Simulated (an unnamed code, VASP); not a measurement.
**Pt in VASP and in the unnamed code**

```xyz
1
Lattice="0.0000 1.9474 1.9474 1.9474 0.0000 1.9474 1.9474 1.9474 0.0000" Properties=species:S:1:pos:R:3 pbc="T T T"
Pt    0.0000    0.0000    0.0000
```

Alike in both runs: task single point; functional LDA; k mesh 14 × 14 × 14; occupations gaussian, width 0.3 eV; no spin polarisation.

|  | VASP | unnamed code |
| --- | --- | --- |
| version | VASP 6.6.1 | unnamed code |
| potentials or method | VASP PAW LDA potentials, release 64 (Pt), cutoff 520 eV | plane waves (420 eV) with PAW, scalar-relativistic |
| valence electrons in the cell | 10 | 18 |

```tsv
	VASP	unnamed code	unnamed code less VASP
pressure (GPa)	1.0	0.2	-0.76
```

LDA's correlation is that of Perdew and Zunger in VASP and of Perdew and Wang (1992) in the unnamed code. VASP's potentials hold 10 valence electrons a cell and the unnamed code's 18, so a difference there can come from the potentials and not from the codes.

Neither program's run includes spin-orbit coupling.

Run times:

- unnamed code: 0.82 s of wall time on 2 threads of an Arm Neoverse V2, started by `dft run input.yaml --threads 2 --pin off --max-ram 5120MiB --backend cpu --events-out ev --progress --plain --runs-dir out`.

Each run was timed once on a host shared with other jobs, which can slow it. A run may also have computed things that aren't shown. The unnamed code was a development build. These times show the scale of the cost.
